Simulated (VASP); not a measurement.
Write the native input for VASP 6.6.1 that does the following.

| Item | Value |
| --- | --- |
| Task | single point |
| Functional | r2SCAN |
| Potentials or basis | VASP PAW PBE potentials, release 64 (Zn, Se) |
| Cutoff | 550 eV |
| k mesh | 9 × 9 × 9 |
| Occupations | gaussian, width 0.01 eV |
| Spin | non-collinear spin, zero start, spin-orbit coupling |
| Starting moments | [[0.0, 0.0, 0.0], [0.0, 0.0, 0.0]] μB |
| Dipole correction | no |
| Further INCAR settings | ALGO = Normal; EDIFF = 1e-06; NBANDS = 30 |

ZnSe:

```
Zn Se
1.0
     0.04599    2.83672    2.83672
     2.83672    0.04599    2.83672
     2.83672    2.83672    0.04599
Zn Se
1 1
Cartesian
  0.0081 0.0081 0.0081
  1.4218 1.4218 1.4218
```

The input as run:

POSCAR

```
ZnSe
1.0
    0.0459910724      2.8367203855      2.8367203855
    2.8367203855      0.0459910724      2.8367203855
    2.8367203855      2.8367203855      0.0459910724
Zn Se
1 1
Direct
    0.0014153790      0.0014153790      0.0014153790
    0.2485846210      0.2485846210      0.2485846210
```

INCAR.step1

```
PREC = Accurate
ENCUT = 550
ISMEAR = 0
SIGMA = 0.01
LREAL = False
LASPH = True
NELM = 200
MAGMOM = 0 0 0 0 0 0
LSORBIT = True
GGA_COMPAT = False
NBANDS = 30
GGA = PE
ALGO = Normal
EDIFF = 1E-5
LWAVE = True
LCHARG = False
```

INCAR.step2

```
PREC = Accurate
ENCUT = 550
EDIFF = 1E-6
ISMEAR = 0
SIGMA = 0.01
LREAL = False
LASPH = True
NELM = 200
ALGO = Normal
ISIF = 2
LWAVE = False
LCHARG = False
MAGMOM = 0 0 0 0 0 0
LORBIT = 11
LSORBIT = True
GGA_COMPAT = False
LORBMOM = True
METAGGA = R2SCAN
LMIXTAU = True
NBANDS = 30
ISTART = 1
```

KPOINTS

```
regular mesh
0
Gamma
  9 9 9
```

Potentials or basis: VASP PAW PBE potentials, release 64 (Zn, Se).

The run is started by

```bash
$ cat potpaw_PBE.64/Zn/POTCAR potpaw_PBE.64/Se/POTCAR > POTCAR
$ cp INCAR.step1 INCAR
$ mpirun -np 1 vasp_ncl > vasp.out
$ cp INCAR.step2 INCAR
$ mpirun -np 1 vasp_ncl > vasp.out
```

It gave:

```yaml
Pressure: 1.6 GPa
Largest_force: 0.005 eV/Å
Net_moment: 0.00 μB per cell
Valence_electrons_inside_the_program's_atomic_spheres: Zn 10.78; Se 3.96
```

Caveat: the PAW data sets were made with another functional, which shifts forces and pressure a little.

It took 45 min on 1 thread of Intel Xeon 8259CL (shared host), peak memory 0.61 GiB.
